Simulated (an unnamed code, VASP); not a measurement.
# BN: VASP beside the unnamed code

```
B N
1.0
     0.00000    1.82505    1.82505
     1.82505    0.00000    1.82505
     1.82505    1.82505    0.00000
B N
1 1
Direct
  0.00000 0.00000 0.00000
  0.25000 0.25000 0.25000
```

Alike in both runs: task single point; functional LDA; k mesh 12 × 12 × 12; occupations gaussian, width 0.02 eV; no spin polarisation.

|  | VASP | unnamed code |
| --- | --- | --- |
| version | VASP 6.6.1 | unnamed code |
| potentials or method | VASP PAW LDA potentials, release 64 (B, N), cutoff 600 eV | scalar-relativistic, plane waves, PAW |
| valence electrons in the cell | 8 | 8 |

|  | VASP | unnamed code | unnamed code less VASP |
| --- | --- | --- | --- |
| gap on the k mesh at the Fermi level (eV) | 4.31 | 4.32 | +0.011 |
| least direct gap on the mesh (eV) | 8.55 | 8.55 | +0.007 |
| pressure (GPa) | -20.3 | -21.0 | -0.73 |

LDA's correlation is that of Perdew and Zunger in VASP and of Perdew and Wang (1992) in the unnamed code.

How long it took:

- unnamed code: 0.55 s of wall time on 4 threads of an Arm Neoverse V1, started by `dft run input.yaml --threads 4 --pin off --max-ram 10240MiB --backend cpu --events-out ev --progress --plain --runs-dir out`.

Each run was timed once on a host shared with other jobs, which can slow it. A run may also have computed things that aren't shown. The unnamed code was a development build. These times show the scale of the cost.
